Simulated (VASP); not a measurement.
Write the native input for VASP 6.6.1 that does the following.

- Task: single point
- Functional: PBE
- Potentials or basis: VASP PAW PBE potentials, release 64 (Lu)
- Cutoff: 600 eV
- k mesh: 6 × 6 × 3
- Occupations: fermi-dirac, width 0.01 eV
- Spin: no spin polarisation
- Dipole correction: no
- Further INCAR settings: ALGO = Normal; EDIFF = 1e-06; NBANDS = 32

The structure of Lu lies in POSCAR:

```
Lu
1.0
    3.5031000000      0.0000000000      0.0000000000
   -1.7515500000      3.0337740000      0.0000000000
    0.0000000000      0.0000000000      5.5509000000
Lu
2
Direct
    0.3333333333      0.6666666667      0.2500000000
    0.6666666667      0.3333333333      0.7500000000
```

One way to write it, as run:

INCAR

```
PREC = Accurate
ENCUT = 600
EDIFF = 1E-6
ISMEAR = -1
SIGMA = 0.01
LREAL = F
LASPH = T
NELM = 120
ALGO = Normal
ISIF = 2
LWAVE = F
LCHARG = F
GGA = PE
NBANDS = 32
GGA_COMPAT = F
```

KPOINTS

```
regular mesh
0
Gamma
  6 6 3
```

Potentials or basis: VASP PAW PBE potentials, release 64 (Lu).

Command:

```bash
$ cat potpaw_PBE.64/Lu/POTCAR > POTCAR
$ mpirun -np 1 vasp_std > vasp.out
```

Results of the run:

```json
{
 "Pressure": "-1.0 GPa",
 "Band gap on the k mesh": "zero (bands 25 and 26 overlap by 1.29 eV)"
}
```

Caveat: the k points lie up to 0.38 Å⁻¹ apart, too coarse for converged energies and pressures of a metal; spin-orbit coupling is left out, which moves the levels of the heavy elements.

Wall time 27 s on 1 thread of Intel Xeon 8481C, with other jobs on the host, peak memory 0.2 GiB.
